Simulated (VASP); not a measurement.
# Cd2HgO3 (C2/m) in VASP: single point with PBE

Aim: the single point of Cd2HgO3 with PBE.

Program: VASP 6.6.1. These are calculated values, not measurements. Logs are shortened: lines on timing, memory, paths and dates and some standing lists are left out, and cuts for length are marked.

## Step 1: The cell of the first run

The typed cell holds 6 atoms: a = 3.484 Å, b = 3.484 Å, c = 9.227 Å, α = 100.93°, β = 100.93°, γ = 60.00°.

## Step 2: Single point, PBE

INCAR

```
SYSTEM = Cd2HgO3
PREC = Accurate
ENCUT = 700
EDIFF = 1E-6
ISMEAR = -1
SIGMA = 0.15
LREAL = .False.
LASPH = .True.
NELM = 120
ALGO = Normal
ISIF = 2
LWAVE = .False.
LCHARG = .True.
GGA = PE
LELF = .True.
LVHAR = .True.
NBANDS = 48
GGA_COMPAT = .False.
```

KPOINTS

```
regular mesh
0
Gamma
  12 12 4
  0 0 0
```

POSCAR

```
Cd2HgO3
1.0
    3.0171531101     -1.7418926842      0.0333449792
    3.0171531101      1.7418926842      0.0333449792
   -2.1189845408      0.0000000000      8.9803279496
Cd Hg O
2 1 3
Direct
    0.7164002765      0.7164002765      0.1487090421
    0.2835997235      0.2835997235      0.8512909579
    0.5000000000      0.5000000000      0.5000000000
    0.4264142136      0.4264142136      0.2782546115
    0.0000000000      0.0000000000      0.0000000000
    0.5735857864      0.5735857864      0.7217453885
```

Potentials or basis: VASP PAW PBE potentials, release 64 (Cd_sv_GW, Hg_sv_GW, O).

The run is started by

```console
cat potpaw_PBE.64/Cd_sv_GW/POTCAR potpaw_PBE.64/Hg_sv_GW/POTCAR potpaw_PBE.64/O/POTCAR > POTCAR
mpirun -np 1 vasp_std > vasp.out
```

OUTCAR:

```text
SYSTEM = Cd2HgO3
   PREC = Accurate
   ENCUT = 700
   EDIFF = 1E-6
   ISMEAR = -1
   LREAL = .False.
   LASPH = .True.
   NELM = 120
   ISIF = 2
   GGA = PE

 ion  position               nearest neighbor table
   1  0.716  0.716  0.149-
   2  0.284  0.284  0.851-
   3  0.500  0.500  0.500-   4 2.00   6 2.00
   4  0.426  0.426  0.278-   3 2.00
   5  0.000  0.000  0.000-
   6  0.574  0.574  0.722-   3 2.00

  LATTYP: Found a base centered monoclinic cell.
 ALAT       =     6.0346747311
 B/A-ratio  =     0.5772946387
 C/A-ratio  =     1.5289868054
 COS(beta)  =    -0.2188821891

  Lattice vectors:

 A1 = (   3.0171531101,  -1.7418926842,   0.0333449792)
 A2 = (   3.0171531101,   1.7418926842,   0.0333449792)
 A3 = (  -2.1189845408,   0.0000000000,   8.9803279496)

Analysis of symmetry for initial positions (statically):
=====================================================================
 Subroutine PRICEL returns:
 Original cell was already a primitive cell.

 Routine SETGRP: Setting up the symmetry group for a
 base centered monoclinic supercell.

 Subroutine GETGRP returns: Found  4 space group operations
 (whereof  4 operations were pure point group operations)
 out of a pool of  4 trial point group operations.

The static configuration has the point symmetry C_2h.

Analysis of symmetry for dynamics (positions and initial velocities):
=====================================================================
 Subroutine PRICEL returns:
 Original cell was already a primitive cell.

 Routine SETGRP: Setting up the symmetry group for a
 base centered monoclinic supercell.

 Subroutine GETGRP returns: Found  4 space group operations
 (whereof  4 operations were pure point group operations)
 out of a pool of  4 trial point group operations.

The dynamic configuration has the point symmetry C_2h.

 Subroutine INISYM returns: Found  4 space group operations
 (whereof  4 operations are pure point group operations),
 and found     1 'primitive' translations

----------------------------------------------------------------------------------------

                                     Primitive cell

  volume of cell :      94.6394

  direct lattice vectors                    reciprocal lattice vectors
     3.017153110 -1.741892684  0.033344979     0.165288101 -0.287044090  0.039001129
     3.017153110  1.741892684  0.033344979     0.165288101  0.287044090  0.039001129
    -2.118984541  0.000000000  8.980327950    -0.001227467  0.000000000  0.111064877

  length of vectors
     3.484037155  3.484037155  9.226938039     0.333519945  0.333519945  0.111071659

  position of ions in fractional coordinates (direct lattice)
     0.716400277  0.716400277  0.148709042
     0.283599723  0.283599723  0.851290958
     0.500000000  0.500000000  0.500000000
     0.426414214  0.426414214  0.278254612
     0.000000000  0.000000000  0.000000000
     0.573585786  0.573585786  0.721745388

  ion indices of the primitive-cell ions
   primitive index   ion index
                 1           1
                 2           2
                 3           3
                 4           4
                 5           5
                 6           6

----------------------------------------------------------------------------------------

 KPOINTS: regular mesh

Automatic generation of k-mesh.
 Grid dimensions read from file:
 generate k-points for:   12   12    4

 Generating k-lattice:

  Cartesian coordinates                     Fractional coordinates (reciprocal lattice)
     0.013774008 -0.023920341  0.003250094     0.083333333  0.000000000  0.000000000
     0.013774008  0.023920341  0.003250094     0.000000000  0.083333333  0.000000000
    -0.000306867  0.000000000  0.027766219     0.000000000  0.000000000  0.250000000

  Length of vectors
     0.027793329  0.027793329  0.027767915

  Shift w.r.t. Gamma in fractional coordinates (k-lattice)
     0.000000000  0.000000000  0.000000000

 Subroutine IBZKPT returns following result:
 ===========================================

 Found    164 irreducible k-points:

 Following reciprocal coordinates:
            Coordinates               Weight
  0.000000  0.000000  0.000000      1.000000
  0.083333  0.000000 -0.000000      4.000000
  0.166667  0.000000 -0.000000      4.000000
  0.250000  0.000000 -0.000000      4.000000
  0.333333  0.000000 -0.000000      4.000000
  0.416667  0.000000 -0.000000      4.000000
[... 16 lines left out ...]
  0.500000  0.166667 -0.000000      4.000000
 -0.416667  0.166667  0.000000      4.000000
 [... further k-points ...]
   k-points           NKPTS =    164   k-points in BZ     NKDIM =    164   number of bands    NBANDS=     48
   number of dos      NEDOS =    301   number of ions     NIONS =      6
   total plane-waves  NPLWV =  72000
   dimension x,y,z NGX =    30 NGY =   30 NGZ =   80
   dimension x,y,z NGXF=    60 NGYF=   60 NGZF=  160
   ions per type =               2   1   3
   NGX,Y,Z   is equivalent  to a cutoff of  14.31, 14.31, 14.41 a.u.
   NGXF,Y,Z  is equivalent  to a cutoff of  28.63, 28.63, 28.83 a.u.
 SYSTEM =  Cd2HgO3
   PREC   = accura    normal or accurate (medium, high low for compatibility)
   ISTART =      0    job   : 0-new  1-cont  2-samecut
   ICHARG =      2    charge: 1-file 2-atom 10-const
   ISPIN  =      1    spin polarized calculation?
   LNONCOLLINEAR =      F non collinear calculations
   LSORBIT =      F    spin-orbit coupling
   LASPH  =      T    aspherical Exc in radial PAW
   ENCUT  =  700.0 eV  51.45 Ry    7.17 a.u.   7.52  7.52 19.91*2*pi/ulx,y,z
   NELM   =    120;   NELMIN=  2; NELMDL= -5     # of ELM steps
   EDIFF  = 0.1E-05   stopping-criterion for ELM
   LREAL  =      F    real-space projection
   EDIFFG = 0.1E-04   stopping-criterion for IOM
   NSW    =      0    number of steps for IOM
   IBRION =     -1    ionic relax: 0-MD 1-quasi-New 2-CG
   NFREE  =      0    steps in history (QN), initial steepest desc. (CG)
   ISIF   =      2    stress and relaxation
   ISYM   =      2    0-nonsym 1-usesym 2-fastsym
   POTIM  = 0.5000    time-step for ionic-motion
   TEBEG  =    0.0;   TEEND  =   0.0 temperature during run
   PSTRESS=    0.0 pullay stress
   NELECT =      78.0000    total number of electrons
   NUPDOWN=      -1.0000    fix difference up-down
   EMIN   =  10.00;   EMAX   =-10.00  energy-range for DOS
   EFERMI =   0.00;   METHOD = LEGACY
   ISMEAR =    -1;   SIGMA  =   0.15  broadening in eV -4-tet -1-fermi 0-gaus
   EFERMI_NEDOS =   21; number of points for ismear=-14 and -15
   IALGO  =     38    algorithm
   IMIX   =      4    mixing-type and parameters
     AMIX     =   0.40;   BMIX     =  1.00
     AMIX_MAG =   1.60;   BMIX_MAG =  1.00
  volume/ion in A,a.u.               =      15.77       106.44
  Fermi-wavevector in a.u.,A,eV,Ry     =   1.534908  2.900556 32.054547  2.355943
  Thomas-Fermi vector in A             =   2.641770
   LORBIT       =      0    0 simple, 1 ext, 2 COOP (PROOUT), +10 PAW based schemes
   GGA     = PE    functional components
   LHFCALC =     F    Hartree Fock is set to
   AEXX    =    0.0000 exact exchange contribution
   IVDW    =     0    specifies the selected vdW correction
   LEPSILON=     F    determine dielectric tensor
   LRPA    =     F    only Hartree local field effects (RPA)
 non-spin polarized calculation
  energy-cutoff  :      700.00
  volume of cell :       94.64
 maximum number of plane-waves:      4019
   NGX = 15   NGY = 15   NGZ = 39

 number of electron      77.9999995 magnetization

 Free energy of the ion-electron system (eV)
  ---------------------------------------------------
  ext. energy  EPLUGINS =         0.00000000
  ---------------------------------------------------
  free energy    TOTEN  =       -21.60014463 eV

  energy without entropy =      -21.57752905  energy(sigma->0) =      -21.58883684

 E-fermi :   3.9838     XC(G=0): -10.7959

 val. band max:        3.9744869371   @ k =   0.0833   0.0833  -0.0000
 cond. band min:       4.0143208809   @ k =  -0.0000  -0.0000   0.2500
 fundamental gap:      0.0398339438
 Fermi energy:         3.9838121268

 k-point     1 :       0.0000    0.0000    0.0000
  band No.  band energies     occupation
      1    -111.1945      2.00000
      2     -96.7164      2.00000
      3     -96.7159      2.00000
      4     -59.6343      2.00000
      5     -59.4801      2.00000
      6     -59.4801      2.00000
[... 40 lines left out ...]
     47      16.3872      0.00000
     48      16.6904      0.00000

 k-point     2 :       0.0833    0.0000   -0.0000
  band No.  band energies     occupation
      1    -111.1945      2.00000
      2     -96.7163      2.00000
      3     -96.7159      2.00000
      4     -59.6342      2.00000
      5     -59.4807      2.00000
      6     -59.4802      2.00000
[... 40 lines left out ...]
     47      15.4287      0.00000
     48      16.3147      0.00000

 k-point     3 :       0.1667    0.0000   -0.0000
  band No.  band energies     occupation
      1    -111.1945      2.00000
      2     -96.7163      2.00000
      3     -96.7159      2.00000
      4     -59.6341      2.00000
      5     -59.4822      2.00000
      6     -59.4807      2.00000
[... 40 lines left out ...]
     47      15.0412      0.00000
     48      15.0937      0.00000

 k-point     4 :       0.2500    0.0000   -0.0000
  band No.  band energies     occupation
      1    -111.1944      2.00000
      2     -96.7162      2.00000
      3     -96.7159      2.00000
      4     -59.6339      2.00000
      5     -59.4843      2.00000
      6     -59.4812      2.00000
[... 958 lines left out ...]
     47      12.8751      0.00000
     48      13.8946      0.00000

 k-point    23 :       0.5000    0.1667   -0.0000
  band No.  band energies     occupation
      1    -111.1943      2.00000
      2     -96.7159      2.00000
      3     -96.7158      2.00000
      4     -59.6335      2.00000
      5     -59.4874      2.00000
      6     -59.4834      2.00000
[... 40 lines left out ...]
     47      13.0933      0.00000
     48      13.7826      0.00000

 k-point    24 :      -0.4167    0.1667    0.0000
  band No.  band energies     occupation
      1    -111.1943      2.00000
      2     -96.7159      2.00000
      3     -96.7158      2.00000
      4     -59.6335      2.00000
      5     -59.4878      2.00000
      6     -59.4836      2.00000
[... 40 lines left out ...]
     47      13.3943      0.00000
     48      13.6207      0.00000

 [... further k-points ...]

------------------------ aborting loop because EDIFF is reached ----------------------------------------

  FORCE on cell =-STRESS in cart. coord.  units (eV):
  Direction    XX          YY          ZZ          XY          YZ          ZX
  --------------------------------------------------------------------------------------
  -------------------------------------------------------------------------------------
  Total       -0.1308893     -0.1304234      0.0674490      0.0000000      0.0000000      0.0003664
  in kB       -2.2158615     -2.2079743      1.1418635      0.0000000      0.0000000      0.0062023
  external PRESSURE =      -1.0939908 kB  Pullay stress =       0.0000000 kB

 VOLUME and BASIS-vectors are now :
 -----------------------------------------------------------------------------
  energy-cutoff  :      700.00
  volume of cell :       94.64
      direct lattice vectors                 reciprocal lattice vectors
     3.017153110 -1.741892684  0.033344979     0.165288101 -0.287044090  0.039001129
     3.017153110  1.741892684  0.033344979     0.165288101  0.287044090  0.039001129
    -2.118984541  0.000000000  8.980327950    -0.001227467  0.000000000  0.111064877

 POSITION                                       TOTAL-FORCE (eV/Angst)
 -----------------------------------------------------------------------------------
      4.00787      0.00000      1.38323         0.000202     -0.000000     -0.004967
     -0.09254      0.00000      7.66379        -0.000202     -0.000000      0.004967
      1.95766      0.00000      4.52351         0.000000      0.000000     -0.000000
      1.98350      0.00000      2.52726         0.000811     -0.000000     -0.047960
      0.00000      0.00000      0.00000         0.000000     -0.000000     -0.000000
      1.93182      0.00000      6.51976        -0.000811     -0.000000      0.047960
 -----------------------------------------------------------------------------------
    total drift:                                0.000000     -0.000000     -0.000000

  FREE ENERGIE OF THE ION-ELECTRON SYSTEM (eV)
  ---------------------------------------------------
  free  energy   TOTEN  =       -21.6001446288 eV

  energy  without entropy=      -21.5775290500  energy(sigma->0) =      -21.58883684
```

It took 19 min on 1 thread of Intel Xeon Platinum 8559C (Emerald Rapids), shared host; peak memory 1.2 GiB.

Results:

| Property | Result |
| --- | --- |
| Free energy | -21.6001 eV |
| Pressure | -0.1 GPa |
| Largest force | 0.048 eV/Å |
| Band gap on the k mesh | zero (bands 39 and 40 overlap by 0.10 eV) |

Forces on the atoms (eV/Å):
```
Cd   0.000  0.000 -0.005
Cd   0.000  0.000  0.005
Hg   0.000  0.000  0.000
O    0.001  0.000 -0.048
O    0.000  0.000  0.000
O   -0.001  0.000  0.048
```

Levels at points of the mesh, in eV from the Fermi level:
```csv
k point,band 36,band 37,band 38,band 39,band 40,band 41,band 42,band 43
"(0.00, 0.00, 0.00)",-0.94,-0.94,-0.66,-0.66,-0.55,3.01,3.26,5.61
"(0.50, 0.00, 0.00)",-2.23,-1.93,-1.16,-0.46,1.48,3.37,4.45,5.62
"(0.50, 0.50, 0.00)",-2.63,-1.30,-1.09,-0.73,1.62,2.95,4.50,5.64
"(0.00, 0.00, 0.50)",-1.43,-1.43,-0.47,-0.47,0.77,1.55,4.10,5.13
"(0.50, 0.00, 0.50)",-2.63,-1.30,-1.09,-0.73,1.62,2.95,4.50,5.64
"(0.50, 0.50, 0.50)",-2.23,-1.93,-1.16,-0.46,1.48,3.37,4.45,5.62
```

Caveat: semilocal functionals underestimate gaps, and a narrow one can read as zero; spin-orbit coupling is left out, which moves the levels of the heavy elements.

The gap in the log of VASP goes by the Fermi energy; the results here count the filled bands.